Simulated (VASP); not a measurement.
The system is NaSnBr3.

```xyz
5
Lattice="5.7981 0.0000 0.0000 0.0000 5.7981 0.0000 0.0000 0.0000 5.7981" Properties=species:S:1:pos:R:3 pbc="T T T"
Na    0.0000    0.0000    0.0000
Sn    2.8991    2.8991    2.8991
Br    2.8991    2.8991    0.0000
Br    2.8991    0.0000    2.8991
Br    0.0000    2.8991    2.8991
```

Base run:

| Quantity | Value |
| --- | --- |
| Program | VASP 6.6.1 |
| Functional | r2SCAN |
| Potentials or basis | VASP PAW PBE potentials, release 64 (Na_pv, Sn_d, Br) |
| Cutoff | 520 eV |
| k mesh | 4 × 4 × 4 |
| Occupations | gaussian, width 0.01 eV |
| Spin | no spin polarisation |

Its results: band gap on the k mesh 0.60 eV; pressure 0.0 GPa.

Task: The run is repeated on the same cell with these changes: functional from r2SCAN to PBE; further incar settings from ALGO = Normal; EDIFF = 1e-07; NBANDS = 29 to ALGO = Normal; EDIFF = 1e-06; NBANDS = 29. What comes out?

Result: Band gap on the k mesh 0.42 eV; pressure 0.5 GPa.

Caveats: semilocal functionals underestimate gaps, and a narrow one can read as zero; spin-orbit coupling is left out, which moves the levels of the heavy elements; the PAW data sets were made with another functional, which shifts forces and pressure a little (at least some runs).

A k mesh can miss the band edges.

Wall times with 5 atoms in the input: PBE single point, 58 s on one MPI rank of Intel Xeon (Emerald Rapids); r2SCAN single point, 3.1 min on one MPI rank of Intel Xeon Platinum 8375C (Ice Lake). Launch command: `mpirun -np 1 vasp_std > vasp.out`. This isn't a like-for-like benchmark. The hosts were shared with other jobs.
